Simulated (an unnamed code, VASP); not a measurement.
## BaO: VASP beside the unnamed code

Contents of INCAR:

```
ALGO     = Normal         # electronic algorithm
EDIFF    = 1E-6           # SCF threshold, eV
ENCUT    = 1340           # plane-wave cutoff, eV
GGA      = PS             # functional
GGA_COMPAT= False        
ISIF     = 2              # what is computed and relaxed
ISMEAR   = 0              # smearing method
LASPH    = True           # aspherical terms in the spheres
LCHARG   = False          # write CHGCAR
LREAL    = False          # projectors in reciprocal space
LWAVE    = False          # write WAVECAR
NBANDS   = 15             # bands
NELM     = 120            # most SCF steps
PREC     = Accurate       # precision mode
SIGMA    = 0.01           # smearing width, eV
```

The input KPOINTS:

```
k-points
0
Gamma
  8 8 8
```

File POSCAR:

```
BaO
1.0
    0.0000000000      2.7344002323      2.7862384498
    2.7344002323      0.0000000000      2.7862384498
    2.7344002323      2.7344002323      0.0000000000
Ba O
1 1
Direct
    0.0000000000      0.0000000000      0.0000000000
    0.5000000000      0.5000000000      0.5000000000
```

Input for the unnamed code:

```yaml
crystal:
  lattice:
    - [0.0, 2.7344002323, 2.7862384498]
    - [2.7344002323, 0.0, 2.7862384498]
    - [2.7344002323, 2.7344002323, 0.0]
  atoms:
    - { symbol: Ba, position: [0.0, 0.0, 0.0] }
    - { symbol: O, position: [0.5, 0.5, 0.5] }
basis:
  ecutwfc: 420
kpoints:
  mp_grid: { grid: [8, 8, 8] }
  band_path:
    path:
      - [0.0, 0.0, 0.0]
      - [0.0, 0.0, 0.0]
      - [0.5, 0.5, 0.0]
      - [0.0, 0.5, 0.5]
      - [0.5, 0.5, 0.5]
      - [0.0, 0.0, 0.5]
      - [0.5, 0.5, 0.5]
      - [0.0, 0.0, 0.5]
    npoints: 1
hamiltonian:
  xc: pbesol
  pseudopotentials: { kind: paw, paw: { folder: soft_1 } }
scf:
  occupations: { method: fixed }
  n_extra_bands: 5
output:
  forces: true
  stress: true
  eigenvalues: true
```

Alike in both runs: task single point; functional PBEsol; k mesh 8 × 8 × 8; no spin polarisation.

|  | VASP | unnamed code |
| --- | --- | --- |
| version | VASP 6.6.1 | unnamed code |
| potentials or method | VASP PAW PBE potentials, release 64 (Ba_sv, O_h) | scalar-relativistic, plane waves, PAW |
| plane-wave cutoff (eV) | 1340 | 420 |
| occupations | gaussian, width 0.01 eV | fixed |
| valence electrons in the cell | 16 | 16 |

```csv
,VASP,unnamed code,unnamed code less VASP
gap on the k mesh at the Fermi level (eV),1.74,1.81,+0.071
least direct gap on the mesh (eV),1.74,1.81,+0.071
pressure (GPa),1.2,-0.5,-1.72
"traceless stress, the component that is largest in VASP (GPa)",-1.22,-0.99,+0.230
```

VASP's potentials were made for PBE, not for PBEsol, and the unnamed code warns of the same on its side.

Spin-orbit coupling is off throughout.

Cost of the runs:

|  | VASP | unnamed code |
| --- | --- | --- |
| wall time | not given | 0.54 s |
| run on | 1 core | 4 threads |
| processor | Intel Xeon Platinum 8259CL (Skylake/Cascade Lake) | Intel Xeon 6975P-C (Granite Rapids) |
| launch command | `mpirun -np 1 vasp_std > vasp.out` | `dft run input.yaml --threads 4 --pin off --max-ram 10240MiB --backend cpu --events-out ev --progress --plain --runs-dir out` |

Each run was timed once on a host shared with other jobs, which can slow it. A time includes anything else that the run computed. The unnamed code was a development build.
